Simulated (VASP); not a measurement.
**Mg2GeN3: single point with PBE**

The system is Mg2GeN3.

```
CELL_PARAMETERS angstrom
4.21022 0.00000 0.00000
0.00000 4.21022 0.00000
0.00000 0.00000 4.15482
ATOMIC_POSITIONS crystal
Mg 0.00000 0.50000 0.69683
Mg 0.50000 0.00000 0.69683
Ge 0.50000 0.50000 0.19685
N 0.50000 0.50000 0.69688
N 0.00000 0.50000 0.19688
N 0.50000 0.00000 0.19688
```

The cell was generated, and may not be a known phase.

```
Program                : VASP 6.6.1
Task                   : single point
Functional             : PBE
Potentials or basis    : VASP PAW PBE potentials, release 64 (Mg, Ge_d, N)
Cutoff                 : 600 eV
k mesh                 : 4 × 4 × 4
Occupations            : gaussian, width 0.2 eV
Spin                   : no spin polarisation
Dipole correction      : no
Further INCAR settings : ALGO = Normal; EDIFF = 1e-06; NBANDS = 26
```

- Pressure: -0.5 GPa
- Band gap on the k mesh: zero (an odd number of electrons rules out a gap without spin polarisation)

Forces on the atoms (eV/Å):
```
Mg   0.000  0.000  0.003
Mg   0.000  0.000  0.003
Ge   0.000  0.000 -0.001
N    0.000  0.000  0.000
N    0.000  0.000 -0.002
N    0.000  0.000 -0.002
```

Levels at points of the mesh, in eV from the Fermi level:
| k point | band 14 | band 15 | band 16 | band 17 | band 18 | band 19 |
| --- | --- | --- | --- | --- | --- | --- |
| (0.00, 0.00, 0.00) | -1.35 | -1.35 | -0.91 | -0.26 | -0.26 | 0.63 |
| (0.50, 0.00, 0.00) | -1.26 | -1.22 | -1.14 | -1.05 | 2.91 | 3.01 |
| (0.50, 0.50, 0.00) | -2.13 | -2.13 | -0.68 | 0.85 | 2.81 | 5.29 |
| (0.00, 0.00, 0.50) | -2.82 | -2.01 | -0.18 | -0.18 | 2.50 | 3.22 |
| (0.50, 0.00, 0.50) | -1.45 | -1.01 | -0.68 | -0.44 | 2.76 | 5.39 |
| (0.50, 0.50, 0.50) | -0.66 | -0.43 | -0.43 | 0.53 | 0.85 | 5.13 |

Run time: 36 s on 1 thread of Intel(R) Xeon(R) Processor (Emerald Rapids), on a shared host, peak memory 0.23 GiB.

Caveat: the k points lie up to 0.38 Å⁻¹ apart, too coarse for converged energies and pressures of a metal; an odd number of electrons without spin polarisation forces a metal; a magnetic or distorted state may lie lower.
